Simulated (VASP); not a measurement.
Wanted: the native input for a VASP 6.6.1 run.

```
Task                   : single point
Functional             : PBE
Potentials or basis    : VASP PAW PBE potentials, release 64 (Zr_sv, S)
Cutoff                 : 500 eV
k mesh                 : 6 × 6 × 2
Occupations            : gaussian, width 0.1 eV
Spin                   : no spin polarisation
Dipole correction      : no
Further INCAR settings : ALGO = Normal; EDIFF = 1e-06; NBANDS = 19
```

The structure of ZrS2 lies in POSCAR:

```
ZrS2
1.0
    2.6512682700      0.0000000000      0.0000000000
   -1.3256341300      2.2960656700      0.0000000000
    0.0000000000      0.0000000000     14.0463870200
Zr S
1 2
Direct
    0.0000000000      0.0000000000      0.0000000000
    0.3333333300      0.6666666700      0.0940123100
    0.3333333300      0.6666666700      0.9059876900
```

These files were run (other wordings do the same):

INCAR

```
PREC = Accurate ; ENCUT = 500
EDIFF = 1E-6 ; ISMEAR = 0
SIGMA = 0.1 ; LREAL = False
LASPH = True ; NELM = 120
ALGO = Normal ; ISIF = 2
LWAVE = False ; LCHARG = False
GGA = PE ; NBANDS = 19
GGA_COMPAT = False
```

KPOINTS

```
regular mesh
0
Gamma
  6 6 2
```

Potentials or basis: VASP PAW PBE potentials, release 64 (Zr_sv, S).

The run is started by

```sh
$ cat potpaw_PBE.64/Zr_sv/POTCAR potpaw_PBE.64/S/POTCAR > POTCAR
$ mpirun -np 1 vasp_std > vasp.out
```

It gave:

```yaml
Largest_force: 20.468 eV/Å
Band_gap_on_the_k_mesh: zero (band 12 reaches 3.14 eV, above the bottom of band 13 at 2.52 eV)
```

Caveat: the k points lie up to 0.46 Å⁻¹ apart.

Run time: 26 s on 1 thread of AMD EPYC 7R43 64-Core Processor (Zen 3), on a shared host, peak memory 0.16 GiB.
